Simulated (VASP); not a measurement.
# Ta: electric field gradients with PBE

Ta:

```
CELL_PARAMETERS angstrom
2.77780 0.00000 0.00000
0.00000 2.77780 0.00000
0.00000 0.00000 2.77780
ATOMIC_POSITIONS crystal
Ta 0.00000 0.00000 0.00000
```

This cell differs from its parent crystal: volume scaled by 1.04.

```
Program                : VASP 6.6.1
Task                   : electric field gradients
Functional             : PBE
Potentials or basis    : VASP PAW PBE potentials, release 64 (Ta_pv)
Cutoff                 : 520 eV
k mesh                 : 13 × 13 × 13
Occupations            : fermi-dirac, width 0.03 eV
Spin                   : no spin polarisation
Dipole correction      : no
Further INCAR settings : ALGO = Normal; EDIFF = 1e-08; NBANDS = 12
```

```yaml
Pressure: -5.2 GPa
```

Levels at points of the mesh, in eV from the Fermi level:
| k point | band 4 | band 5 | band 6 | band 7 | band 8 | band 9 |
| --- | --- | --- | --- | --- | --- | --- |
| (0.00, 0.00, 0.00) | -7.09 | -2.44 | -2.44 | 5.85 | 5.85 | 5.85 |

Wall time 9.8 s on 1 thread of Intel(R) Xeon(R) Platinum 8488C (Sapphire Rapids), on a shared host, peak memory 0.15 GiB.

Caveat: without QUAD_EFG the Cq values of the log hold for a quadrupole moment of 1 mb, not for the nuclei; spin-orbit coupling is left out, which moves the levels of the heavy elements.
